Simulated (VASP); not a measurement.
Input of a VASP 6.6.1 run:

The input INCAR:

```
SYSTEM = Pd
PREC = Accurate ; ENCUT = 500
EDIFF = 1E-7 ; ISMEAR = 0
SIGMA = 0.1 ; LREAL = .FALSE.
LASPH = .TRUE. ; NELM = 120
ALGO = Normal ; ISIF = 3
LWAVE = .FALSE. ; LCHARG = .FALSE.
GGA = CA ; IBRION = 2
NSW = 100 ; EDIFFG = -0.002
GGA_COMPAT = .FALSE. ; NELMIN = 4
```

The input KPOINTS:

```
regular mesh
0
G
  14 14 14
  0 0 0
```

Contents of POSCAR:

```
Pd
1.0
   -1.5431889841      1.5431889841      1.5431889841
    1.5431889841     -1.5431889841      1.5431889841
    1.5431889841      1.5431889841     -1.5431889841
Pd
1
Direct
    0.0000000000      0.0000000000      0.0000000000
```

Potentials or basis: VASP PAW LDA potentials, release 64 (Pd).

Run with:

```bash
$ cat potpaw_LDA.64/Pd/POTCAR > POTCAR
$ mpirun -np 1 vasp_std > vasp.out
```

**Question.** Predict the band gap on the k mesh.

**Answer.** Zero (bands 5 and 6 overlap by 1.79 eV).

**Question.** Estimate the relaxed cell.

**Answer.** a = 2.647 Å, b = 2.647 Å, c = 2.647 Å, α = 109.47°, β = 109.47°, γ = 109.47°.

**Question.** Predict the relaxed volume.

**Answer.** 14.28 Å³/atom.

The path:
```tsv
step	energy change (eV)	largest force (eV/Å)	pressure (GPa)	volume (Å³)
1	0.0000	0.0000	-5.87	14.70
2	0.0180	0.0000	12.57	13.58
3	-0.0079	0.0000	-0.10	14.29
4	-0.0079	0.0000	0.02	14.28
```

Run time: the LDA cell relaxation behind this took 25 s of wall time on one MPI rank of Intel Xeon 8481C. The host was shared with other jobs.
